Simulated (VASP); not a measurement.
# RbZnBr3 in VASP: single point with PBEsol

Aim: the single point of RbZnBr3 with PBEsol.

Program: VASP 6.6.1. These are calculated values, not measurements. Logs are shortened: lines on timing, memory, paths and dates and some standing lists are left out, and cuts for length are marked.

## 1. The cell of the first run

The typed cell holds 10 atoms: a = 6.168 Å, b = 4.158 Å, c = 12.412 Å, α = 90.00°, β = 81.23°, γ = 90.00°.

## 2. Single point, PBEsol

INCAR reads:

```
SYSTEM = RbZnBr3
  ALGO = Normal
  EDIFF = 1E-7
  ENCUT = 520
  GGA = PS
  ISIF = 2
  ISMEAR = -1
  LASPH = .TRUE.
  LCHARG = .FALSE.
  LREAL = .FALSE.
  LWAVE = .FALSE.
  NBANDS = 53
  NELM = 80
  PREC = Accurate
  SIGMA = 0.05
```

KPOINTS reads:

```
k-points
0
G
  4 4 2
  0 0 0
```

POSCAR reads:

```
RbZnBr3
1.0
    6.1496233207     -0.0076197746      0.4716623877
    0.0051801229      4.1581801666      0.0003597319
    0.9491458786     -0.0022814387     12.3758169244
Rb Zn Br
2 2 6
Direct
   -0.0212043896      0.0240610566      0.0100126794
   -0.0211202418      0.0240766332      0.5101484997
    0.5887704509      0.5240765599      0.2941160118
    0.5886837609      0.5241642603      0.7939604172
   -0.0226605220      0.5240423168      0.2640590852
    0.4794762692      0.0240544838      0.2087998960
    0.4383936123      0.5240826053     -0.0200200135
   -0.0227907230      0.5240620107      0.7637323692
    0.4800874558      0.0241092617      0.7083908807
    0.4386216783      0.5240616275      0.4801531446
```

Potentials or basis: VASP PAW PBE potentials, release 64 (Rb_sv, Zn, Br).

Launch:

```console
$ cat potpaw_PBE.64/Rb_sv/POTCAR potpaw_PBE.64/Zn/POTCAR potpaw_PBE.64/Br/POTCAR > POTCAR
$ mpirun -np 1 vasp_std > vasp.out
```

OUTCAR:

```text
SYSTEM = RbZnBr3
   EDIFF = 1E-7
   ENCUT = 520
   GGA = PS
   ISIF = 2
   ISMEAR = -1
   LASPH = .TRUE.
   LREAL = .FALSE.
   NELM = 80
   PREC = Accurate

 ion  position               nearest neighbor table
   1  0.979  0.024  0.010-   7 3.49   7 3.49   6 3.64   8 3.70   8 3.70   5 3.78   5 3.78   7 3.99
                             7 3.99   6 4.24   4 4.39   4 4.39
   2  0.979  0.024  0.510-  10 3.49  10 3.49   9 3.63   5 3.70   5 3.70   8 3.77   8 3.77  10 3.99
                            10 3.99   9 4.23   3 4.39   3 4.39
   3  0.589  0.524  0.294-  10 2.35   5 2.37   6 2.47   6 2.47   2 4.39   2 4.39
   4  0.589  0.524  0.794-   7 2.35   8 2.37   9 2.47   9 2.47   1 4.39   1 4.39
   5  0.977  0.524  0.264-   3 2.37   2 3.70   2 3.70   1 3.78   1 3.78
   6  0.479  0.024  0.209-   3 2.47   3 2.47   1 3.64   1 4.24
   7  0.438  0.524  0.980-   4 2.35   1 3.49   1 3.49   1 3.99   1 3.99
   8  0.977  0.524  0.764-   4 2.37   1 3.70   1 3.70   2 3.77   2 3.77
   9  0.480  0.024  0.708-   4 2.47   4 2.47   2 3.63   2 4.23
  10  0.439  0.524  0.480-   3 2.35   2 3.49   2 3.49   2 3.99   2 3.99

  LATTYP: Found a simple monoclinic cell.
 ALAT       =    12.4121604747
 B/A-ratio  =     0.3350088341
 C/A-ratio  =     1.1825682560
 COS(beta)  =    -0.9096942684

  Lattice vectors:

 A1 = (   0.9491458786,  -0.0022814387,  12.3758169244)
 A2 = (   0.0051801229,   4.1581801666,   0.0003597319)
 A3 = (  -7.0987691993,   0.0099012133, -12.8474793121)

Analysis of symmetry for initial positions (statically):
=====================================================================
 Subroutine PRICEL returns:
 Original cell was already a primitive cell.

 Routine SETGRP: Setting up the symmetry group for a
 simple monoclinic supercell.

 Subroutine GETGRP returns: Found  1 space group operations
 (whereof  1 operations were pure point group operations)
 out of a pool of  4 trial point group operations.

The static configuration has the point symmetry C_1 .

Analysis of symmetry for dynamics (positions and initial velocities):
=====================================================================
 Subroutine PRICEL returns:
 Original cell was already a primitive cell.

 Routine SETGRP: Setting up the symmetry group for a
 simple monoclinic supercell.

 Subroutine GETGRP returns: Found  1 space group operations
 (whereof  1 operations were pure point group operations)
 out of a pool of  4 trial point group operations.

The dynamic configuration has the point symmetry C_1 .

 Subroutine INISYM returns: Found  1 space group operations
[... 118 lines left out ...]
   PSTRESS=    0.0 pullay stress
   NELECT =      84.0000    total number of electrons
   NUPDOWN=      -1.0000    fix difference up-down
   EMIN   =  10.00;   EMAX   =-10.00  energy-range for DOS
   EFERMI =   0.00;   METHOD = LEGACY
   ISMEAR =    -1;   SIGMA  =   0.05  broadening in eV -4-tet -1-fermi 0-gaus
   EFERMI_NEDOS =   21; number of points for ismear=-14 and -15
   IALGO  =     38    algorithm
   IMIX   =      4    mixing-type and parameters
     AMIX     =   0.40;   BMIX     =  1.00
     AMIX_MAG =   1.60;   BMIX_MAG =  1.00
  volume/ion in A,a.u.               =      31.46       212.31
  Fermi-wavevector in a.u.,A,eV,Ry     =   1.054176  1.992104 15.119983  1.111287
  Thomas-Fermi vector in A             =   2.189326
   LORBIT       =      0    0 simple, 1 ext, 2 COOP (PROOUT), +10 PAW based schemes
   GGA     = PS    functional components
   LHFCALC =     F    Hartree Fock is set to
   AEXX    =    0.0000 exact exchange contribution
   IVDW    =     0    specifies the selected vdW correction
   LEPSILON=     F    determine dielectric tensor
   LRPA    =     F    only Hartree local field effects (RPA)
 non-spin polarized calculation
  energy-cutoff  :      520.00
  volume of cell :      314.60
 maximum number of plane-waves:      8506
 NGX is ok and might be reduce to    48
   NGX = 23   NGY = 15   NGZ = 47

 number of electron      84.0000012 magnetization

 Free energy of the ion-electron system (eV)
  ---------------------------------------------------
  ext. energy  EPLUGINS =         0.00000000
  ---------------------------------------------------
  free energy    TOTEN  =       -28.36601707 eV

  energy without entropy =      -28.36601707  energy(sigma->0) =      -28.36601707

 E-fermi :   0.6387     XC(G=0):  -8.2870

 val. band max:       -0.5429240971   @ k =   0.0000   0.0000   0.0000
 cond. band min:       2.2057477463   @ k =   0.0000   0.0000   0.0000
 fundamental gap:      2.7486718434
 Fermi energy:         0.6387104384

 k-point     1 :       0.0000    0.0000    0.0000
  band No.  band energies     occupation
      1     -25.7954      2.00000
      2     -25.7877      2.00000
      3     -14.4634      2.00000
      4     -14.3732      2.00000
      5     -13.8343      2.00000
      6     -13.6837      2.00000
[... 1109 lines left out ...]
     52       6.3533      0.00000
     53       7.0418      0.00000

------------------------ aborting loop because EDIFF is reached ----------------------------------------

  FORCE on cell =-STRESS in cart. coord.  units (eV):
  Direction    XX          YY          ZZ          XY          YZ          ZX
  --------------------------------------------------------------------------------------
  -------------------------------------------------------------------------------------
  Total        0.2019271      0.1193242      0.1967405     -0.0008940     -0.0009385     -0.0006813
  in kB        1.0283502      0.6076798      1.0019364     -0.0045528     -0.0047796     -0.0034697
  external PRESSURE =       0.8793221 kB  Pullay stress =       0.0000000 kB

 VOLUME and BASIS-vectors are now :
 -----------------------------------------------------------------------------
  energy-cutoff  :      520.00
  volume of cell :      314.60
      direct lattice vectors                 reciprocal lattice vectors
     6.149623321 -0.007619775  0.471662388     0.163573514 -0.000202689 -0.012545078
     0.005180123  4.158180167  0.000359732     0.000296325  0.240489449  0.000021607
     0.949145879 -0.002281439 12.375816924    -0.006234060  0.000000734  0.081280859

 POSITION                                       TOTAL-FORCE (eV/Angst)
 -----------------------------------------------------------------------------------
      6.02885      0.09257      0.58558        -0.002346      0.000056      0.000694
      6.50407      0.09149      6.77521        -0.000822     -0.000017     -0.000662
      3.90259      2.17405      3.91782        -0.001934     -0.000436     -0.003863
      4.37648      2.17327     10.10376        -0.004592     -0.000848     -0.006473
      6.26361      2.17101      3.72911         0.022310      0.000052     -0.004502
      3.14690      0.09589      2.81023        -0.011767      0.000443     -0.021467
      3.62881      2.17365     12.33502        -0.005597     -0.000026      0.025956
      6.73708      2.16996      9.91291         0.029583      0.000090      0.000380
      3.62485      0.09498      8.99336        -0.017548      0.000589     -0.013802
      3.15581      2.17471      6.14936        -0.007287      0.000098      0.023741
 -----------------------------------------------------------------------------------
    total drift:                               -0.000336     -0.000080     -0.000483

  FREE ENERGIE OF THE ION-ELECTRON SYSTEM (eV)
  ---------------------------------------------------
  free  energy   TOTEN  =       -28.3660170673 eV

  energy  without entropy=      -28.3660170673  energy(sigma->0) =      -28.36601707
```

stdout:

```text
POSCAR found type information on POSCAR RbZnBr
 POSCAR found :  3 types and      10 ions
 scaLAPACK will be used
 -----------------------------------------------------------------------------
|                                                                             |
|                                                                             |
|     You enforced a specific xc type in the INCAR file but a different       |
|     I HOPE YOU KNOW WHAT YOU ARE DOING!                                     |
|                                                                             |
 -----------------------------------------------------------------------------

 LDA part: xc-table for (Slater+PW92), standard interpolation
 POSCAR, INCAR and KPOINTS ok, starting setup
 FFT: planning ... GRIDC
 FFT: planning ... GRID_SOFT
 FFT: planning ... GRID
 WAVECAR not read
 entering main loop
```

Run time: 6.8 min. Hardware: 1 thread of AMD EPYC 7R43 (Zen 3), shared host; peak memory 0.49 GiB.

Results:

```
Free energy            : -28.3660 eV
Pressure               : 0.1 GPa
Largest force          : 0.030 eV/Å
Band gap on the k mesh : 2.75 eV
```

Forces on the atoms (eV/Å):
```
Rb  -0.002  0.000  0.001
Rb  -0.001  0.000 -0.001
Zn  -0.002  0.000 -0.004
Zn  -0.005 -0.001 -0.006
Br   0.022  0.000 -0.005
Br  -0.012  0.000 -0.021
Br  -0.006  0.000  0.026
Br   0.030  0.000  0.000
Br  -0.018  0.001 -0.014
Br  -0.007  0.000  0.024
```

Caveat: the PAW data sets were made with another functional, which shifts forces and pressure a little. A k mesh can miss the band edges.
